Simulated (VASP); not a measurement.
Input of a VASP 6.6.1 run:

Contents of INCAR:

```
ALGO = Normal ; EDIFF = 1E-6
ENCUT = 600 ; GGA = PE
GGA_COMPAT = F ; ISIF = 2
ISMEAR = 0 ; LASPH = T
LCHARG = F ; LREAL = F
LWAVE = F ; NBANDS = 19
NELM = 120 ; PREC = Accurate
SIGMA = 0.05
```

File KPOINTS:

```
k-points
0
Gamma
  6 6 8
```

File POSCAR:

```
CaF2
1.0
    3.7470998579      0.0000000000      0.0000000000
    0.0000000000      3.7470998579      0.0000000000
    0.0000000000      0.0000000000      3.1554848275
Ca F
1 2
Direct
    0.0000000000      0.0000000000      0.5000000000
    0.0000000000      0.5000000000      0.0000000000
    0.5000000000      0.0000000000      0.0000000000
```

Potentials or basis: VASP PAW PBE potentials, release 64 (Ca_sv, F).

Run with:

```bash
$ cat potpaw_PBE.64/Ca_sv/POTCAR potpaw_PBE.64/F/POTCAR > POTCAR
$ mpirun -np 1 vasp_std > vasp.out
```

**Question.** Estimate the pressure.

**Answer.** -3.2 GPa.

**Question.** Estimate the band gap on the k mesh.

**Answer.** 4.97 eV, indirect (least direct gap 5.53 eV).

Stress tensor (GPa, compression positive):
```
-0.41  0.00  0.00
 0.00 -0.41  0.00
 0.00  0.00 -8.65
```

A k mesh can miss the band edges. PBE gaps usually lie below the measured ones, often by a third to a half.

Run time: the PBE single point behind this (3 atoms in its input) took 70 s (wall time) on one MPI rank of AMD EPYC 7R13. The host was shared, so the time is rough.
